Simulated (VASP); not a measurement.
Here is a VASP 6.6.1 calculation.

The input INCAR:

```
SYSTEM = SiC
ALGO = Normal ; EDIFF = 1E-6
ENCUT = 600 ; GGA = PE
GGA_COMPAT = .FALSE. ; ISIF = 2
ISMEAR = 0 ; LASPH = .TRUE.
LCHARG = .FALSE. ; LREAL = .FALSE.
LWAVE = .FALSE. ; NBANDS = 11
NELM = 120 ; PREC = Accurate
SIGMA = 0.05
```

File KPOINTS:

```
k-points
0
G
  10 10 10
  0 0 0
```

The input POSCAR:

```
SiC
1.0
    0.0000000000      2.1022643453      2.2719783940
    2.1953333397      0.0000000000      2.2719783940
    2.1953333397      2.1022643453      0.0000000000
Si C
1 1
Direct
    0.0000000000      0.0000000000      0.0000000000
    0.7500000000      0.7500000000      0.7500000000
```

Potentials or basis: VASP PAW PBE potentials, release 64 (Si, C).

Launch:

```console
$ cat potpaw_PBE.64/Si/POTCAR potpaw_PBE.64/C/POTCAR > POTCAR
$ mpirun -np 1 vasp_std > vasp.out
```

Task: Estimate the band gap on the k mesh.

Result: 0.77 eV (least direct gap 4.45 eV).

Task: What does it give for the pressure?

Result: -0.2 GPa.

Stress tensor (GPa, compression positive):
```
  0.63   0.00   0.00
  0.00   9.26   0.00
  0.00   0.00 -10.42
```

Caveat: the cell differs from its parent crystal (strain +e along x and -e along y -0.0175, strain +e along z and -e/2 along x and y -0.0400); the stress differs along the axes, from -10 to 9 GPa; semilocal functionals underestimate gaps, and a narrow one can read as zero. A k mesh can miss the band edges.

Time and hardware: the PBE single point behind this (2 atoms in its input) took 82 s of wall time on one MPI rank of Intel Xeon 8259CL. The host was shared with other jobs.
